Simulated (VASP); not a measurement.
A run of VASP 6.6.1 is set up as follows.

File INCAR:

```
  PREC = Accurate
  ENCUT = 500
  EDIFF = 1E-7
  ISMEAR = 0
  SIGMA = 0.2
  LREAL = F
  LASPH = T
  NELM = 120
  ALGO = Normal
  ISIF = 3
  LWAVE = F
  LCHARG = F
  GGA = PE
  IBRION = 2
  NSW = 36
  EDIFFG = -0.08
  GGA_COMPAT = F
  NELMIN = 4
```

Contents of KPOINTS:

```
Automatic mesh
0
Gamma
  5 5 5
```

File POSCAR:

```
SbP
1.0
    3.7554691500      0.0000000000      0.0000000000
    0.0000000000      3.7554691500      0.0000000000
    0.0000000000      0.0000000000      3.7554691500
Sb P
1 1
Direct
    0.0000000000      0.0000000000      0.0000000000
    0.5000000000      0.5000000000      0.5000000000
```

Potentials or basis: VASP PAW PBE potentials, release 64 (Sb, P).

Command:

```console
$ cat potpaw_PBE.64/Sb/POTCAR potpaw_PBE.64/P/POTCAR > POTCAR
$ mpirun -np 1 vasp_std > vasp.out
```

Problem. Predict the space group after relaxing (to 0.1 Å).

Solution. Pm-3m (No. 221).

Problem. Estimate the band gap on the k mesh.

Solution. Zero (bands 5 and 6 overlap by 2.11 eV).

Problem. Predict the relaxed volume.

Solution. 20.84 Å³/atom.

Problem. Predict the relaxed cell.

Solution. a = 3.467 Å, b = 3.467 Å, c = 3.467 Å, α = 90.00°, β = 90.00°, γ = 90.00°.

Final structure:
```xyz
2
Lattice="3.4669 0.0000 0.0000 0.0000 3.4669 0.0000 0.0000 0.0000 3.4669" Properties=species:S:1:pos:R:3 pbc="T T T"
Sb    0.0000    0.0000    0.0000
P     1.7335    1.7335    1.7335
```

Caveat: the volume moved by over 15 % at a fixed basis, so the end points are rough; spin-orbit coupling is left out, which moves the levels of the heavy elements.

Run time: the PBE cell relaxation behind this (2 atoms in its input) took 18 s (wall time) on one MPI rank of Intel Xeon (Emerald Rapids). The host was shared, so the time is rough.
